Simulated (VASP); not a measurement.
# In3As (Fm-3m) in VASP: single point with PBE

Aim: the single point of In3As with PBE.

All numbers are computed with VASP 6.6.1; they aren't measurements. Logs are shortened: lines on timing, memory, paths and dates and some standing lists are left out, and cuts for length are marked.

### Step 1. The cell of the first run

The structure is cubic, space group Fm-3m (No. 225). The conventional cell has a = 7.377 Å, b = 7.377 Å, c = 7.377 Å, α = 90.00°, β = 90.00°, γ = 90.00°. As (site symmetry m-3m) has 14 In at 3.19 to 3.69 Å within 4.2 Å. Within 4.2 Å of In (site symmetry m-3m) lie 8 In at 3.19 Å and 6 As at 3.69 Å. Within 4.2 Å of In (site symmetry -43m) lie 4 As at 3.19 Å and 10 In at 3.19 to 3.69 Å.

### Step 2. Single point, PBE

INCAR reads:

```
SYSTEM = In3As
PREC     = Accurate       ! precision mode
ENCUT    = 500            ! plane-wave cutoff, eV
EDIFF    = 1E-6           ! SCF threshold, eV
ISMEAR   = 0              ! smearing method
SIGMA    = 0.01           ! smearing width, eV
LREAL    = .FALSE.        ! projectors in reciprocal space
LASPH    = .TRUE.         ! aspherical terms in the spheres
NELM     = 120            ! most SCF steps
ALGO     = Normal         ! electronic algorithm
ISIF     = 2              ! what is computed and relaxed
LWAVE    = .FALSE.        ! write WAVECAR
LCHARG   = .FALSE.        ! write CHGCAR
GGA      = PE             ! functional
NBANDS   = 30             ! bands
GGA_COMPAT= .FALSE.
```

KPOINTS reads:

```
regular mesh
0
G
  5 5 5
  0 0 0
```

POSCAR reads:

```
In3As
1.0
    0.0000000000      3.6885103841      3.6885103841
    3.6885103841      0.0000000000      3.6885103841
    3.6885103841      3.6885103841      0.0000000000
As In
1 3
Direct
    0.0000000000      0.0000000000      0.0000000000
    0.5000000000      0.5000000000      0.5000000000
    0.2500000000      0.2500000000      0.2500000000
    0.7500000000      0.7500000000      0.7500000000
```

Potentials or basis: VASP PAW PBE potentials, release 64 (As, In_d).

Started as:

```
$ cat potpaw_PBE.64/As/POTCAR potpaw_PBE.64/In_d/POTCAR > POTCAR
$ mpirun -np 1 vasp_std > vasp.out
```

OUTCAR:

```text
SYSTEM = In3As
   PREC = Accurate
   ENCUT = 500
   EDIFF = 1E-6
   ISMEAR = 0
   LREAL = .FALSE.
   LASPH = .TRUE.
   NELM = 120
   ISIF = 2
   GGA = PE

 ion  position               nearest neighbor table
   1  0.000  0.000  0.000-   4 3.19   4 3.19   4 3.19   3 3.19   4 3.19   3 3.19   3 3.19   3 3.19

   2  0.500  0.500  0.500-   3 3.19   3 3.19   3 3.19   3 3.19   4 3.19   4 3.19   4 3.19   4 3.19

   3  0.250  0.250  0.250-   1 3.19   1 3.19   1 3.19   1 3.19   2 3.19   2 3.19   2 3.19   2 3.19
                             4 3.69   4 3.69   4 3.69   4 3.69   4 3.69   4 3.69
   4  0.750  0.750  0.750-   2 3.19   2 3.19   2 3.19   1 3.19   2 3.19   1 3.19   1 3.19   1 3.19
                             3 3.69   3 3.69   3 3.69   3 3.69   3 3.69   3 3.69

  LATTYP: Found a face centered cubic cell.
 ALAT       =     7.3770207682

  Lattice vectors:

 A1 = (   0.0000000000,   3.6885103841,   3.6885103841)
 A2 = (   3.6885103841,   0.0000000000,   3.6885103841)
 A3 = (   3.6885103841,   3.6885103841,   0.0000000000)

Analysis of symmetry for initial positions (statically):
=====================================================================
 Subroutine PRICEL returns:
 Original cell was already a primitive cell.

 Routine SETGRP: Setting up the symmetry group for a
 face centered cubic supercell.

 Subroutine GETGRP returns: Found 48 space group operations
 (whereof 48 operations were pure point group operations)
 out of a pool of 48 trial point group operations.

The static configuration has the point symmetry O_h .

Analysis of symmetry for dynamics (positions and initial velocities):
=====================================================================
 Subroutine PRICEL returns:
 Original cell was already a primitive cell.

 Routine SETGRP: Setting up the symmetry group for a
 face centered cubic supercell.

 Subroutine GETGRP returns: Found 48 space group operations
 (whereof 48 operations were pure point group operations)
 out of a pool of 48 trial point group operations.

The dynamic configuration has the point symmetry O_h .

 Subroutine INISYM returns: Found 48 space group operations
 (whereof 48 operations are pure point group operations),
 and found     1 'primitive' translations

----------------------------------------------------------------------------------------

                                     Primitive cell

  volume of cell :     100.3652

  direct lattice vectors                    reciprocal lattice vectors
     0.000000000  3.688510384  3.688510384    -0.135556078  0.135556078  0.135556078
     3.688510384  0.000000000  3.688510384     0.135556078 -0.135556078  0.135556078
     3.688510384  3.688510384  0.000000000     0.135556078  0.135556078 -0.135556078

  length of vectors
     5.216341410  5.216341410  5.216341410     0.234790014  0.234790014  0.234790014

  position of ions in fractional coordinates (direct lattice)
     0.000000000  0.000000000  0.000000000
     0.500000000  0.500000000  0.500000000
     0.250000000  0.250000000  0.250000000
     0.750000000  0.750000000  0.750000000

  ion indices of the primitive-cell ions
   primitive index   ion index
                 1           1
                 2           2
                 3           3
                 4           4

----------------------------------------------------------------------------------------

 KPOINTS: regular mesh

Automatic generation of k-mesh.
 Grid dimensions read from file:
 generate k-points for:    5    5    5

 Generating k-lattice:

  Cartesian coordinates                     Fractional coordinates (reciprocal lattice)
    -0.027111216  0.027111216  0.027111216     0.200000000  0.000000000  0.000000000
     0.027111216 -0.027111216  0.027111216     0.000000000  0.200000000  0.000000000
     0.027111216  0.027111216 -0.027111216     0.000000000  0.000000000  0.200000000

  Length of vectors
     0.046958003  0.046958003  0.046958003

  Shift w.r.t. Gamma in fractional coordinates (k-lattice)
     0.000000000  0.000000000  0.000000000

 Subroutine IBZKPT returns following result:
 ===========================================

 Found     10 irreducible k-points:

 Following reciprocal coordinates:
            Coordinates               Weight
  0.000000  0.000000  0.000000      1.000000
  0.200000  0.000000  0.000000      8.000000
  0.400000  0.000000  0.000000      8.000000
  0.200000  0.200000  0.000000      6.000000
  0.400000  0.200000  0.000000     24.000000
 -0.400000  0.200000  0.000000     24.000000
 -0.200000  0.200000  0.000000     12.000000
  0.400000  0.400000  0.000000      6.000000
 -0.400000  0.400000  0.000000     12.000000
 -0.400000  0.400000  0.200000     24.000000
   k-points           NKPTS =     10   k-points in BZ     NKDIM =     10   number of bands    NBANDS=     30
   number of dos      NEDOS =    301   number of ions     NIONS =      4
   total plane-waves  NPLWV =  64000
   dimension x,y,z NGX =    40 NGY =   40 NGZ =   40
   dimension x,y,z NGXF=    80 NGYF=   80 NGZF=   80
   ions per type =               1   3
   NGX,Y,Z   is equivalent  to a cutoff of  12.75, 12.75, 12.75 a.u.
   NGXF,Y,Z  is equivalent  to a cutoff of  25.50, 25.50, 25.50 a.u.
 SYSTEM =  In3As
   PREC   = accura    normal or accurate (medium, high low for compatibility)
   ISTART =      0    job   : 0-new  1-cont  2-samecut
   ICHARG =      2    charge: 1-file 2-atom 10-const
   ISPIN  =      1    spin polarized calculation?
   LNONCOLLINEAR =      F non collinear calculations
   LSORBIT =      F    spin-orbit coupling
   LASPH  =      T    aspherical Exc in radial PAW
   ENCUT  =  500.0 eV  36.75 Ry    6.06 a.u.   9.51  9.51  9.51*2*pi/ulx,y,z
   NELM   =    120;   NELMIN=  2; NELMDL= -5     # of ELM steps
   EDIFF  = 0.1E-05   stopping-criterion for ELM
   LREAL  =      F    real-space projection
   EDIFFG = 0.1E-04   stopping-criterion for IOM
   NSW    =      0    number of steps for IOM
   IBRION =     -1    ionic relax: 0-MD 1-quasi-New 2-CG
   NFREE  =      0    steps in history (QN), initial steepest desc. (CG)
   ISIF   =      2    stress and relaxation
   ISYM   =      2    0-nonsym 1-usesym 2-fastsym
   POTIM  = 0.5000    time-step for ionic-motion
   TEBEG  =    0.0;   TEEND  =   0.0 temperature during run
   PSTRESS=    0.0 pullay stress
   NELECT =      44.0000    total number of electrons
   NUPDOWN=      -1.0000    fix difference up-down
   EMIN   =  10.00;   EMAX   =-10.00  energy-range for DOS
   EFERMI =   0.00;   METHOD = LEGACY
   ISMEAR =     0;   SIGMA  =   0.01  broadening in eV -4-tet -1-fermi 0-gaus
   EFERMI_NEDOS =   21; number of points for ismear=-14 and -15
   IALGO  =     38    algorithm
   IMIX   =      4    mixing-type and parameters
     AMIX     =   0.40;   BMIX     =  1.00
     AMIX_MAG =   1.60;   BMIX_MAG =  1.00
  volume/ion in A,a.u.               =      25.09       169.32
  Fermi-wavevector in a.u.,A,eV,Ry     =   1.243650  2.350157 21.043647  1.546664
  Thomas-Fermi vector in A             =   2.377951
   LORBIT       =      0    0 simple, 1 ext, 2 COOP (PROOUT), +10 PAW based schemes
   GGA     = PE    functional components
   LHFCALC =     F    Hartree Fock is set to
   AEXX    =    0.0000 exact exchange contribution
   IVDW    =     0    specifies the selected vdW correction
   LEPSILON=     F    determine dielectric tensor
   LRPA    =     F    only Hartree local field effects (RPA)
 non-spin polarized calculation
 Gauss-broadening in eV      SIGMA  =   0.01
  energy-cutoff  :      500.00
  volume of cell :      100.37
 maximum number of plane-waves:      2637
 NGX is ok and might be reduce to    40

 number of electron      44.0000025 magnetization

 Free energy of the ion-electron system (eV)
  ---------------------------------------------------
  ext. energy  EPLUGINS =         0.00000000
  ---------------------------------------------------
  free energy    TOTEN  =       -12.06918022 eV

  energy without entropy =      -12.06850181  energy(sigma->0) =      -12.06884101

 E-fermi :   7.1560     XC(G=0): -10.2289

 val. band max:        7.0676725043   @ k =  -0.2000   0.2000   0.0000
 cond. band min:       7.1628198229   @ k =  -0.4000   0.2000   0.0000
 fundamental gap:      0.0951473185
 Fermi energy:         7.1559791194

 k-point     1 :       0.0000    0.0000    0.0000
  band No.  band energies     occupation
      1      -7.7807      2.00000
      2      -7.7807      2.00000
      3      -7.7515      2.00000
      4      -7.7515      2.00000
      5      -7.7515      2.00000
      6      -7.6293      2.00000
[... 22 lines left out ...]
     29      11.9575      0.00000
     30      11.9575      0.00000

 k-point     2 :       0.2000    0.0000    0.0000
  band No.  band energies     occupation
      1      -7.7753      2.00000
      2      -7.7745      2.00000
      3      -7.7745      2.00000
      4      -7.7534      2.00000
      5      -7.7534      2.00000
      6      -7.6039      2.00000
[... 22 lines left out ...]
     29      13.1643      0.00000
     30      13.1643      0.00000

 k-point     3 :       0.4000    0.0000    0.0000
  band No.  band energies     occupation
      1      -7.8012      2.00000
      2      -7.8012      2.00000
      3      -7.7668      2.00000
      4      -7.6953      2.00000
      5      -7.6953      2.00000
      6      -7.5707      2.00000
[... 22 lines left out ...]
     29      12.7608      0.00000
     30      12.7957      0.00000

 k-point     4 :       0.2000    0.2000    0.0000
  band No.  band energies     occupation
      1      -7.7904      2.00000
      2      -7.7904      2.00000
      3      -7.7560      2.00000
      4      -7.7501      2.00000
      5      -7.7404      2.00000
      6      -7.6375      2.00000
[... 22 lines left out ...]
     29      12.2926      0.00000
     30      14.0150      0.00000

 k-point     5 :       0.4000    0.2000    0.0000
  band No.  band energies     occupation
      1      -7.8071      2.00000
      2      -7.8068      2.00000
      3      -7.7543      2.00000
      4      -7.7291      2.00000
      5      -7.7025      2.00000
      6      -7.5963      2.00000
[... 22 lines left out ...]
     29      12.6294      0.00000
     30      13.2731      0.00000

 k-point     6 :      -0.4000    0.2000    0.0000
  band No.  band energies     occupation
      1      -7.8077      2.00000
      2      -7.8049      2.00000
      3      -7.7686      2.00000
      4      -7.7003      2.00000
      5      -7.6742      2.00000
      6      -7.5868      2.00000
[... 22 lines left out ...]
     29      13.3695      0.00000
     30      13.5197      0.00000

 k-point     7 :      -0.2000    0.2000    0.0000
  band No.  band energies     occupation
      1      -7.8124      2.00000
      2      -7.7822      2.00000
      3      -7.7683      2.00000
      4      -7.7252      2.00000
      5      -7.7195      2.00000
      6      -7.5980      2.00000
[... 22 lines left out ...]
     29      11.9451      0.00000
     30      14.2666      0.00000

 k-point     8 :       0.4000    0.4000    0.0000
  band No.  band energies     occupation
      1      -7.8136      2.00000
      2      -7.8136      2.00000
      3      -7.7729      2.00000
      4      -7.7392      2.00000
      5      -7.6729      2.00000
      6      -7.5711      2.00000
[... 22 lines left out ...]
     29      12.3487      0.00000
     30      13.1755      0.00000

 k-point     9 :      -0.4000    0.4000    0.0000
  band No.  band energies     occupation
      1      -7.8135      2.00000
      2      -7.8017      2.00000
      3      -7.7740      2.00000
      4      -7.7464      2.00000
      5      -7.6313      2.00000
      6      -7.6187      2.00000
[... 22 lines left out ...]
     29      13.2146      0.00000
     30      13.7435      0.00000

 k-point    10 :      -0.4000    0.4000    0.2000
  band No.  band energies     occupation
      1      -7.8064      2.00000
      2      -7.8058      2.00000
      3      -7.7698      2.00000
      4      -7.7301      2.00000
      5      -7.6678      2.00000
      6      -7.5984      2.00000
[... 22 lines left out ...]
     29      12.9475      0.00000
     30      13.7717      0.00000

------------------------ aborting loop because EDIFF is reached ----------------------------------------

  FORCE on cell =-STRESS in cart. coord.  units (eV):
  Direction    XX          YY          ZZ          XY          YZ          ZX
  --------------------------------------------------------------------------------------
  -------------------------------------------------------------------------------------
  Total       -0.0107208     -0.0107208     -0.0107208      0.0000000      0.0000000      0.0000000
  in kB       -0.1711410     -0.1711410     -0.1711410      0.0000000      0.0000000      0.0000000
  external PRESSURE =      -0.1711410 kB  Pullay stress =       0.0000000 kB

 VOLUME and BASIS-vectors are now :
 -----------------------------------------------------------------------------
  energy-cutoff  :      500.00
  volume of cell :      100.37
      direct lattice vectors                 reciprocal lattice vectors
     0.000000000  3.688510384  3.688510384    -0.135556078  0.135556078  0.135556078
     3.688510384  0.000000000  3.688510384     0.135556078 -0.135556078  0.135556078
     3.688510384  3.688510384  0.000000000     0.135556078  0.135556078 -0.135556078

 POSITION                                       TOTAL-FORCE (eV/Angst)
 -----------------------------------------------------------------------------------
      0.00000      0.00000      0.00000         0.000000      0.000000     -0.000000
      3.68851      3.68851      3.68851         0.000000      0.000000     -0.000000
      1.84426      1.84426      1.84426         0.000000      0.000000      0.000000
      5.53277      5.53277      5.53277        -0.000000     -0.000000     -0.000000
 -----------------------------------------------------------------------------------
    total drift:                               -0.000000     -0.000000      0.000000

  FREE ENERGIE OF THE ION-ELECTRON SYSTEM (eV)
  ---------------------------------------------------
  free  energy   TOTEN  =       -12.0691802231 eV

  energy  without entropy=      -12.0685018053  energy(sigma->0) =      -12.06884101
```

Wall time 38 s (1 thread of Intel Xeon 8481C, shared host); peak memory 0.25 GiB.

What came out:

| Quantity | Value |
| --- | --- |
| Free energy | -12.0692 eV |
| Pressure | 0.0 GPa |
| Band gap on the k mesh | zero (bands 22 and 23 overlap by 1.84 eV) |

Caveat: spin-orbit coupling is left out, which moves the levels of the heavy elements.

The gap in the log of VASP goes by the Fermi energy; the results here count the filled bands.